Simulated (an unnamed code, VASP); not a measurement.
# Two plane-wave programs on SiC

```
CELL_PARAMETERS angstrom
3.05847 0.00000 0.00000
-1.52923 2.74142 0.00000
0.00000 0.00000 10.01202
ATOMIC_POSITIONS crystal
Si 0.70801 0.41602 0.93784
Si 0.29199 0.58398 0.43784
Si 0.98194 0.96388 0.68790
Si 0.01806 0.03612 0.18790
C 0.65413 0.30827 0.74981
C 0.34587 0.69173 0.24981
C 0.95909 0.91819 0.50045
C 0.04091 0.08181 0.00045
```

Change from the starting cell: mode 5 frozen in at +0.219 Å, normal strain along y +0.0350.

Alike in both runs: task single point; functional LDA; k mesh 12 × 12 × 4; occupations gaussian, width 0.05 eV; no spin polarisation.

|  | VASP | unnamed code |
| --- | --- | --- |
| version | VASP 6.6.1 | unnamed code |
| potentials or method | VASP PAW LDA potentials, release 64 (Si, C) | scalar-relativistic, plane waves, PAW |
| plane-wave cutoff (eV) | 600 | 520 |
| valence electrons in the cell | 32 | 32 |

```tsv
	VASP	unnamed code	unnamed code less VASP
gap on the k mesh at the Fermi level (eV)	1.84	1.85	+0.011
least direct gap on the mesh (eV)	2.83	2.85	+0.013
pressure (GPa)	-7.6	-7.8	-0.25
traceless stress, the component that is largest in VASP (GPa)	-11.19	-11.14	+0.043
rms of the force components (eV/Å)	0.290	0.290	+0.0004
```

The unnamed code warns that its potentials were made for another functional, while VASP's fit it. LDA's correlation is that of Perdew and Zunger in VASP and of Perdew and Wang (1992) in the unnamed code. Atom by atom the forces differ by 0.001 eV/Å (rms over components).

Time and hardware:

|  | VASP | unnamed code |
| --- | --- | --- |
| wall time | not given | 31 s |
| run on | 1 core | 2 threads |
| processor | virtual AMD Turin | Arm Neoverse N1 |
| launch command | `mpirun -np 1 vasp_std > vasp.out` | `dft run input.yaml --threads 2 --pin off --max-ram 4096MiB --backend cpu --events-out ev --progress --plain --runs-dir out` |

Each time is that of a single run on a shared host, so it is rough. A run may also have computed things that aren't shown. The unnamed code was a development build. These times show the scale of the cost.
